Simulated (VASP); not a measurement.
# MoS2 (R3m) in VASP: notebook, part 2 of 2

VASP 6.6.1. Earlier steps stand in the parts before.

## (5) Single point, PBE+D3(BJ)

This run uses another cell than the first one, of 21.71 Å³/atom.

Contents of INCAR:

```
ALGO = Normal
EDIFF = 1E-6
ENCUT = 520
GGA = PE
ISIF = 2
ISMEAR = 0
IVDW = 12
LASPH = T
LCHARG = T
LELF = T
LREAL = F
LVHAR = T
LWAVE = F
NBANDS = 20
NELM = 80
PREC = Accurate
SIGMA = 0.05
```

Contents of KPOINTS:

```
k-points
0
Gamma
  12 12 12
```

Contents of POSCAR:

```
MoS2
1.0
    1.6554000000      0.9557456356      6.8616000000
   -1.6554000000      0.9557456356      6.8616000000
    0.0000000000     -1.9114912713      6.8616000000
Mo S
1 2
Direct
    0.0000172156      0.0000172156      0.0000172156
    0.7535368444      0.7535368444      0.7535368444
    0.5797459400      0.5797459400      0.5797459400
```

Potentials or basis: VASP PAW PBE potentials, release 64 (Mo_sv, S).

On the command line:

```sh
$ cat potpaw_PBE.64/Mo_sv/POTCAR potpaw_PBE.64/S/POTCAR > POTCAR
$ mpirun -np 1 vasp_std > vasp.out
```

OUTCAR:

```text
EDIFF = 1E-6
   ENCUT = 520
   GGA = PE
   ISIF = 2
   ISMEAR = 0
   IVDW = 12
   LASPH = T
   LREAL = F
   NELM = 80
   PREC = Accurate
 IVDW          = 12

 ion  position               nearest neighbor table
   1  0.000  0.000  0.000-   2 2.62   2 2.62   2 2.62   3 2.62   3 2.62   3 2.62
   2  0.754  0.754  0.754-   1 2.62   1 2.62   1 2.62
   3  0.580  0.580  0.580-   1 2.62   1 2.62   1 2.62

  LATTYP: Found a trigonal (rhomboedric) cell.
 ALAT       =     7.1228753632
[... 747 lines left out ...]

 Edisp (eV)   -1.04196

 E8    (eV) :    -0.4216

  FORCE on cell =-STRESS in cart. coord.  units (eV):
  Direction    XX          YY          ZZ          XY          YZ          ZX
  --------------------------------------------------------------------------------------
  -------------------------------------------------------------------------------------
  Total      -7.05421    -7.05421   -12.78417     0.00000     0.00000     0.00000
  in kB    -173.51491  -173.51491  -314.45696     0.00000     0.00000     0.00000
  external pressure =     -220.50 kB  Pullay stress =        0.00 kB

 VOLUME and BASIS-vectors are now :
 -----------------------------------------------------------------------------
  energy-cutoff  :      520.00
  volume of cell :       65.14
      direct lattice vectors                 reciprocal lattice vectors
     1.655400000  0.955745636  6.861600000     0.302041803  0.174383916  0.048579534
    -1.655400000  0.955745636  6.861600000    -0.302041803  0.174383916  0.048579534
     0.000000000 -1.911491271  6.861600000     0.000000000 -0.348767832  0.048579534

 POSITION                                       TOTAL-FORCE (eV/Angst)
 -----------------------------------------------------------------------------------
      0.00000     -0.00000      0.00035         0.000000      0.000000     -0.003259
      0.00000     -0.00000     15.51141         0.000000      0.000000     -3.352435
      0.00000     -0.00000     11.93395         0.000000     -0.000000      3.355693
 -----------------------------------------------------------------------------------
    total drift:                                0.000000     -0.000000     -0.000057

  FREE ENERGIE OF THE ION-ELECTRON SYSTEM (eV)
  ---------------------------------------------------
  free  energy   TOTEN  =       -21.7601136811 eV

  energy  without entropy=      -21.7601136811  energy(sigma->0) =      -21.76011368
```

OSZICAR:

```text
N       E                     dE             d eps       ncg     rms          rms(c)
DAV:   1     0.175599442330E+03    0.17560E+03   -0.13126E+04  7672   0.120E+03
DAV:   2    -0.151520735952E+02   -0.19075E+03   -0.18585E+03  9484   0.302E+02
DAV:   3    -0.226772374578E+02   -0.75252E+01   -0.74339E+01  9232   0.555E+01
DAV:   4    -0.227767951080E+02   -0.99558E-01   -0.99502E-01  9328   0.681E+00
DAV:   5    -0.227784735956E+02   -0.16785E-02   -0.16784E-02  9528   0.852E-01    0.150E+01
DAV:   6    -0.223412833972E+02    0.43719E+00   -0.27274E+01  8032   0.242E+01    0.104E+01
DAV:   7    -0.208296669013E+02    0.15116E+01   -0.13352E+01  8004   0.164E+01    0.402E+00
DAV:   8    -0.207231577953E+02    0.10651E+00   -0.73761E-01  8508   0.460E+00    0.163E+00
DAV:   9    -0.207211538533E+02    0.20039E-02   -0.52279E-02  8712   0.135E+00    0.639E-01
DAV:  10    -0.207182465149E+02    0.29073E-02   -0.26060E-02  8744   0.918E-01    0.245E-01
DAV:  11    -0.207181329808E+02    0.11353E-03   -0.13489E-03  8528   0.227E-01    0.674E-02
DAV:  12    -0.207181358450E+02   -0.28642E-05   -0.91598E-05  8812   0.547E-02    0.355E-02
DAV:  13    -0.207181494115E+02   -0.13566E-04   -0.43591E-05  8044   0.415E-02    0.845E-03
DAV:  14    -0.207181517374E+02   -0.23259E-05   -0.34898E-06  9384   0.110E-02    0.669E-03
DAV:  15    -0.207181516281E+02    0.10931E-06   -0.82780E-07  5620   0.553E-03
   1 F= -.21760114E+02 E0= -.21760114E+02  d E =-.166724E-29
```

stdout:

```text
POSCAR found type information on POSCAR MoS
 POSCAR found :  2 types and       3 ions
 scaLAPACK will be used
 LDA part: xc-table for (Slater+PW92), standard interpolation
 POSCAR, INCAR and KPOINTS ok, starting setup
 FFT: planning ... GRIDC
 FFT: planning ... GRID_SOFT
 FFT: planning ... GRID
 WAVECAR not read
 entering main loop
```

It took 7.2 min on 1 thread of Intel Xeon 6975P-C (Granite Rapids), shared host; peak memory 0.51 GiB.

What came out:

* Free energy: -21.7601 eV
* Pressure: -22.0 GPa
* Largest force: 3.356 eV/Å
* Band gap on the k mesh: 0.95 eV (least direct gap 1.54 eV)
* Dispersion energy per atom: -0.347 eV

Forces in eV/Å, atoms in the order of the input:
```
Mo   0.000  0.000 -0.003
S    0.000  0.000 -3.352
S    0.000  0.000  3.356
```

Stress tensor (GPa, compression positive):
```
-17.35   0.00   0.00
  0.00 -17.35   0.00
  0.00   0.00 -31.45
```

Caveat: the stress differs along the axes, from -31 to -17 GPa; forces of over 1 eV/Å act on the atoms, so gaps and moduli don't describe the material at rest.

## (6) The runs side by side

| cell | gap on the mesh (eV) | pressure (GPa) | largest force (eV/Å) |
| --- | --- | --- | --- |
| a = 7.099 Å, angles 25.7°, 3 atoms | 0.86 | -16.3 | 3.04 |
| a = 6.708 Å, angles 28.6°, 3 atoms | 0.94 | -18.3 | 2.30 |
| a = 7.111 Å, angles 26.3°, 3 atoms | 0.91 | -19.7 | 3.22 |
| a = 7.123 Å, angles 26.9°, 3 atoms | 0.95 | -22.0 | 3.36 |

Alike in all rows: task single point; level PBE+D3(BJ); potentials or basis VASP PAW PBE potentials, release 64 (Mo_sv, S); no spin polarisation; k mesh 12 × 12 × 12; cutoff (eV) 520; smearing gaussian 0.05 eV.

Caveats: forces of over 1 eV/Å act on the atoms, so gaps and moduli don't describe the material at rest; the stress differs along the axes, from -32 to -9 GPa (at least some runs); the stress differs along the axes, from -22 to -17 GPa (at least some runs); the stress differs along the axes, from -32 to -14 GPa (at least some runs); the stress differs along the axes, from -31 to -17 GPa (at least some runs).

Total energies depend on the potentials used, so only differences within one code and one set of settings carry meaning.
